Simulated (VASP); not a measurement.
# InGaP2 (P-4m2) in VASP: single point with r2SCAN

Aim: the single point of InGaP2 with r2SCAN.

All numbers are computed with VASP 6.6.1; they aren't measurements. Logs are shortened: lines on timing, memory, paths and dates and some standing lists are left out, and cuts for length are marked.

**1. The cell of the first run**

Symmetry: P-4m2, No. 115, tetragonal system. The conventional cell has a = 4.004 Å, b = 4.004 Å, c = 5.713 Å, α = 90.00°, β = 90.00°, γ = 90.00°. Ga (site symmetry -4m2) has 4 P at 2.39 Å within 3.2 Å. P (site symmetry 2mm) has 2 Ga at 2.39 Å and 2 In at 2.53 Å within 3.2 Å. In (site symmetry -4m2) has 4 P at 2.53 Å within 3.3 Å.

**2. Single point, r2SCAN**

Input file POSCAR:

```
InGaP2
1.0
    4.0043302162      0.0000000000      0.0000000000
    0.0000000000      4.0043302162      0.0000000000
    0.0000000000      0.0000000000      5.7125965219
Ga P In
1 2 1
Direct
    0.0000000000      0.0000000000      0.0000000000
    0.0000000000      0.5000000000      0.2286480190
    0.5000000000      0.0000000000      0.7713519810
    0.5000000000      0.5000000000      0.5000000000
```

Input file INCAR.step1:

```
  PREC = Accurate
  ENCUT = 550
  ISMEAR = 0
  SIGMA = 0.01
  LREAL = F
  LASPH = T
  NELM = 120
  NBANDS = 26
  GGA = PE
  ALGO = Normal
  EDIFF = 1E-5
  LWAVE = T
  LCHARG = F
  GGA_COMPAT = F
```

Input file INCAR.step2:

```
  PREC = Accurate
  ENCUT = 550
  EDIFF = 1E-6
  ISMEAR = 0
  SIGMA = 0.01
  LREAL = F
  LASPH = T
  NELM = 120
  ALGO = Normal
  ISIF = 2
  LWAVE = F
  LCHARG = F
  METAGGA = R2SCAN
  LMIXTAU = T
  NBANDS = 26
  ISTART = 1
  GGA_COMPAT = F
```

Input file KPOINTS:

```
Automatic mesh
0
Gamma
  6 6 4
```

Potentials or basis: VASP PAW PBE potentials, release 64 (Ga_d, P, In_d).

Launch:

```sh
cat potpaw_PBE.64/Ga_d/POTCAR potpaw_PBE.64/P/POTCAR potpaw_PBE.64/In_d/POTCAR > POTCAR
cp INCAR.step1 INCAR
mpirun -np 1 vasp_std > vasp.out
cp INCAR.step2 INCAR
mpirun -np 1 vasp_std > vasp.out
```

OUTCAR:

```text
PREC = Accurate
   ENCUT = 550
   EDIFF = 1E-6
   ISMEAR = 0
   LREAL = F
   LASPH = T
   NELM = 120
   ISIF = 2
   METAGGA = R2SCAN
   ISTART = 1

 ion  position               nearest neighbor table
   1  0.000  0.000  0.000-   2 2.39   3 2.39   2 2.39   3 2.39
   2  0.000  0.500  0.229-   1 2.39   1 2.39   4 2.53   4 2.53
   3  0.500  0.000  0.771-   1 2.39   1 2.39   4 2.53   4 2.53
   4  0.500  0.500  0.500-   2 2.53   3 2.53   3 2.53   2 2.53

  LATTYP: Found a simple tetragonal cell.
 ALAT       =     4.0043302162
 C/A-ratio  =     1.4266047537

  Lattice vectors:

 A1 = (   4.0043302162,   0.0000000000,   0.0000000000)
 A2 = (   0.0000000000,   4.0043302162,   0.0000000000)
 A3 = (   0.0000000000,   0.0000000000,   5.7125965219)

Analysis of symmetry for initial positions (statically):
=====================================================================
 Subroutine PRICEL returns:
 Original cell was already a primitive cell.

 Routine SETGRP: Setting up the symmetry group for a
 simple tetragonal supercell.

 Subroutine GETGRP returns: Found  8 space group operations
 (whereof  8 operations were pure point group operations)
 out of a pool of 16 trial point group operations.

The static configuration has the point symmetry D_2d.

Analysis of symmetry for dynamics (positions and initial velocities):
=====================================================================
 Subroutine PRICEL returns:
 Original cell was already a primitive cell.

 Routine SETGRP: Setting up the symmetry group for a
 simple tetragonal supercell.

 Subroutine GETGRP returns: Found  8 space group operations
 (whereof  8 operations were pure point group operations)
 out of a pool of 16 trial point group operations.

The dynamic configuration has the point symmetry D_2d.

 Subroutine INISYM returns: Found  8 space group operations
 (whereof  8 operations are pure point group operations),
 and found     1 'primitive' translations

----------------------------------------------------------------------------------------

                                     Primitive cell

  volume of cell :      91.5995

  direct lattice vectors                    reciprocal lattice vectors
     4.004330216  0.000000000  0.000000000     0.249729654  0.000000000  0.000000000
     0.000000000  4.004330216  0.000000000     0.000000000  0.249729654  0.000000000
     0.000000000  0.000000000  5.712596522     0.000000000  0.000000000  0.175051747

  length of vectors
     4.004330216  4.004330216  5.712596522     0.249729654  0.249729654  0.175051747

  position of ions in fractional coordinates (direct lattice)
     0.000000000  0.000000000  0.000000000
     0.000000000  0.500000000  0.228648019
     0.500000000  0.000000000  0.771351981
     0.500000000  0.500000000  0.500000000

  ion indices of the primitive-cell ions
   primitive index   ion index
                 1           1
                 2           2
                 3           3
                 4           4

----------------------------------------------------------------------------------------

 KPOINTS: Automatic mesh

Automatic generation of k-mesh.
 Grid dimensions read from file:
 generate k-points for:    6    6    4

 Generating k-lattice:

  Cartesian coordinates                     Fractional coordinates (reciprocal lattice)
     0.041621609  0.000000000  0.000000000     0.166666667  0.000000000  0.000000000
     0.000000000  0.041621609  0.000000000     0.000000000  0.166666667  0.000000000
     0.000000000  0.000000000  0.043762937     0.000000000  0.000000000  0.250000000

  Length of vectors
     0.041621609  0.041621609  0.043762937

  Shift w.r.t. Gamma in fractional coordinates (k-lattice)
     0.000000000  0.000000000  0.000000000

 Subroutine IBZKPT returns following result:
 ===========================================

 Found     30 irreducible k-points:

 Following reciprocal coordinates:
            Coordinates               Weight
  0.000000  0.000000  0.000000      1.000000
  0.166667  0.000000  0.000000      4.000000
  0.333333  0.000000  0.000000      4.000000
  0.500000  0.000000  0.000000      2.000000
  0.166667  0.166667  0.000000      4.000000
  0.333333  0.166667  0.000000      8.000000
[... 16 lines left out ...]
  0.333333  0.000000  0.500000      4.000000
  0.500000  0.000000  0.500000      2.000000
 [... further k-points ...]
   k-points           NKPTS =     30   k-points in BZ     NKDIM =     30   number of bands    NBANDS=     26
   number of dos      NEDOS =    301   number of ions     NIONS =      4
   total plane-waves  NPLWV =  49152
   dimension x,y,z NGX =    32 NGY =   32 NGZ =   48
   dimension x,y,z NGXF=    64 NGYF=   64 NGZF=   96
   ions per type =               1   2   1
   NGX,Y,Z   is equivalent  to a cutoff of  13.29, 13.29, 13.97 a.u.
   NGXF,Y,Z  is equivalent  to a cutoff of  26.57, 26.57, 27.94 a.u.
 SYSTEM =  unknown system
   PREC   = accura    normal or accurate (medium, high low for compatibility)
   ISTART =      1    job   : 0-new  1-cont  2-samecut
   ICHARG =      0    charge: 1-file 2-atom 10-const
   ISPIN  =      1    spin polarized calculation?
   LNONCOLLINEAR =      F non collinear calculations
   LSORBIT =      F    spin-orbit coupling
   LASPH  =      T    aspherical Exc in radial PAW
   ENCUT  =  550.0 eV  40.42 Ry    6.36 a.u.   7.66  7.66 10.92*2*pi/ulx,y,z
   NELM   =    120;   NELMIN=  2; NELMDL=  0     # of ELM steps
   EDIFF  = 0.1E-05   stopping-criterion for ELM
   LREAL  =      F    real-space projection
[... 7 lines left out ...]
   TEBEG  =    0.0;   TEEND  =   0.0 temperature during run
   PSTRESS=    0.0 pullay stress
   NELECT =      36.0000    total number of electrons
   NUPDOWN=      -1.0000    fix difference up-down
   EMIN   =  10.00;   EMAX   =-10.00  energy-range for DOS
   EFERMI =   0.00;   METHOD = LEGACY
   ISMEAR =     0;   SIGMA  =   0.01  broadening in eV -4-tet -1-fermi 0-gaus
   EFERMI_NEDOS =   21; number of points for ismear=-14 and -15
   IALGO  =     38    algorithm
   IMIX   =      4    mixing-type and parameters
     AMIX     =   0.40;   BMIX     =  1.00
     AMIX_MAG =   1.60;   BMIX_MAG =  1.00
  volume/ion in A,a.u.               =      22.90       154.54
  Fermi-wavevector in a.u.,A,eV,Ry     =   1.199162  2.266088 19.565038  1.437990
  Thomas-Fermi vector in A             =   2.335032
   LORBIT       =      0    0 simple, 1 ext, 2 COOP (PROOUT), +10 PAW based schemes
   METAGGA = R2SCAN    functional components
   LHFCALC =     F    Hartree Fock is set to
   AEXX    =    0.0000 exact exchange contribution
   IVDW    =     0    specifies the selected vdW correction
   LEPSILON=     F    determine dielectric tensor
   LRPA    =     F    only Hartree local field effects (RPA)
 non-spin polarized calculation
 Gauss-broadening in eV      SIGMA  =   0.01
  energy-cutoff  :      550.00
  volume of cell :       91.60
 maximum number of plane-waves:      2709
 NGX is ok and might be reduce to    32
   NGX = 15   NGY = 15   NGZ = 21

 number of electron      36.0000013 magnetization

 Free energy of the ion-electron system (eV)
  ---------------------------------------------------
  ext. energy  EPLUGINS =         0.00000000
  ---------------------------------------------------
  free energy    TOTEN  =       -53.64076406 eV

  energy without entropy =      -53.64076406  energy(sigma->0) =      -53.64076406

 E-fermi :   4.8427     XC(G=0): -10.1493

 val. band max:        4.7438129428   @ k =   0.0000   0.0000   0.0000
 cond. band min:       6.0955039768   @ k =   0.0000   0.0000   0.0000
 fundamental gap:      1.3516910340
 Fermi energy:         4.8427462148

 k-point     1 :       0.0000    0.0000    0.0000
  band No.  band energies     occupation
      1     -10.4129      2.00000
      2     -10.3243      2.00000
      3     -10.3243      2.00000
      4     -10.2747      2.00000
      5     -10.2266      2.00000
      6     -10.0399      2.00000
[... 18 lines left out ...]
     25      13.7435      0.00000
     26      14.4631      0.00000

 k-point     2 :       0.1667    0.0000    0.0000
  band No.  band energies     occupation
      1     -10.4059      2.00000
      2     -10.3350      2.00000
      3     -10.3230      2.00000
      4     -10.2706      2.00000
      5     -10.2292      2.00000
      6     -10.0250      2.00000
[... 18 lines left out ...]
     25      13.5145      0.00000
     26      13.6989      0.00000

 k-point     3 :       0.3333    0.0000    0.0000
  band No.  band energies     occupation
      1     -10.3929      2.00000
      2     -10.3556      2.00000
      3     -10.3205      2.00000
      4     -10.2625      2.00000
      5     -10.2342      2.00000
      6     -10.0042      2.00000
[... 18 lines left out ...]
     25      12.1909      0.00000
     26      12.7152      0.00000

 k-point     4 :       0.5000    0.0000    0.0000
  band No.  band energies     occupation
      1     -10.3863      2.00000
      2     -10.3662      2.00000
      3     -10.3192      2.00000
      4     -10.2583      2.00000
      5     -10.2368      2.00000
      6     -10.0046      2.00000
[... 18 lines left out ...]
     25      11.1948      0.00000
     26      11.5401      0.00000
[... 496 lines left out ...]
      1     -10.3982      2.00000
      2     -10.3339      2.00000
      3     -10.3210      2.00000
      4     -10.2695      2.00000
      5     -10.2296      2.00000
      6     -10.0525      2.00000
[... 18 lines left out ...]
     25      11.1497      0.00000
     26      11.4541      0.00000

 k-point    23 :       0.3333    0.0000    0.5000
  band No.  band energies     occupation
      1     -10.3918      2.00000
      2     -10.3564      2.00000
      3     -10.3211      2.00000
      4     -10.2626      2.00000
      5     -10.2361      2.00000
      6     -10.0224      2.00000
[... 18 lines left out ...]
     25      11.9096      0.00000
     26      12.5581      0.00000

 k-point    24 :       0.5000    0.0000    0.5000
  band No.  band energies     occupation
      1     -10.3901      2.00000
      2     -10.3662      2.00000
      3     -10.3211      2.00000
      4     -10.2594      2.00000
      5     -10.2393      2.00000
      6     -10.0155      2.00000
[... 18 lines left out ...]
     25      12.6767      0.00000
     26      13.0057      0.00000

 [... further k-points ...]

------------------------ aborting loop because EDIFF is reached ----------------------------------------

  FORCE on cell =-STRESS in cart. coord.  units (eV):
  Direction    XX          YY          ZZ          XY          YZ          ZX
  --------------------------------------------------------------------------------------
  -------------------------------------------------------------------------------------
  Total       -0.0525531     -0.0525531     -0.0656085      0.0000000      0.0000000      0.0000000
  in kB       -0.9192116     -0.9192116     -1.1475645      0.0000000      0.0000000      0.0000000
  external PRESSURE =      -0.9953293 kB  Pullay stress =       0.0000000 kB

 VOLUME and BASIS-vectors are now :
 -----------------------------------------------------------------------------
  energy-cutoff  :      550.00
  volume of cell :       91.60
      direct lattice vectors                 reciprocal lattice vectors
     4.004330216  0.000000000  0.000000000     0.249729654  0.000000000  0.000000000
     0.000000000  4.004330216  0.000000000     0.000000000  0.249729654  0.000000000
     0.000000000  0.000000000  5.712596522     0.000000000  0.000000000  0.175051747

 POSITION                                       TOTAL-FORCE (eV/Angst)
 -----------------------------------------------------------------------------------
      0.00000      0.00000      0.00000         0.000000      0.000000      0.000000
      0.00000      2.00217      1.30617         0.000000      0.000000      0.009651
      2.00217      0.00000      4.40642        -0.000000      0.000000     -0.009651
      2.00217      2.00217      2.85630         0.000000     -0.000000      0.000000
 -----------------------------------------------------------------------------------
    total drift:                                0.000000      0.000000     -0.000000

  FREE ENERGIE OF THE ION-ELECTRON SYSTEM (eV)
  ---------------------------------------------------
  free  energy   TOTEN  =       -53.6407640621 eV

  energy  without entropy=      -53.6407640621  energy(sigma->0) =      -53.64076406
```

Wall time 5.6 min (1 thread of Intel Xeon (Emerald Rapids), shared host); peak memory 0.27 GiB.

Results:

* Free energy: -53.6408 eV
* Pressure: -0.1 GPa
* Largest force: 0.010 eV/Å
* Band gap on the k mesh: 1.35 eV

Forces on the atoms (eV/Å):
```
Ga   0.000  0.000  0.000
P    0.000  0.000  0.010
P    0.000  0.000 -0.010
In   0.000  0.000  0.000
```

Levels at points of the mesh, in eV from the valence-band top:
| k point | band 16 | band 17 | band 18 | band 19 | band 20 | band 21 |
| --- | --- | --- | --- | --- | --- | --- |
| (0.00, 0.00, 0.00) | -0.19 | 0.00 | 0.00 | 1.35 | 2.00 | 2.40 |
| (0.50, 0.00, 0.00) | -3.07 | -1.54 | -0.85 | 2.77 | 4.01 | 5.29 |
| (0.50, 0.50, 0.00) | -2.62 | -2.62 | -2.41 | 1.91 | 1.91 | 2.10 |
| (0.00, 0.00, 0.50) | -2.01 | -1.24 | -1.24 | 2.40 | 2.44 | 3.67 |
| (0.50, 0.00, 0.50) | -1.15 | -1.12 | -0.74 | 1.51 | 2.08 | 4.66 |
| (0.50, 0.50, 0.50) | -3.33 | -3.26 | -3.26 | 4.74 | 4.74 | 4.82 |

Caveat: the PAW data sets were made with another functional, which shifts forces and pressure a little; spin-orbit coupling is left out, which moves the levels of the heavy elements. A k mesh can miss the band edges.
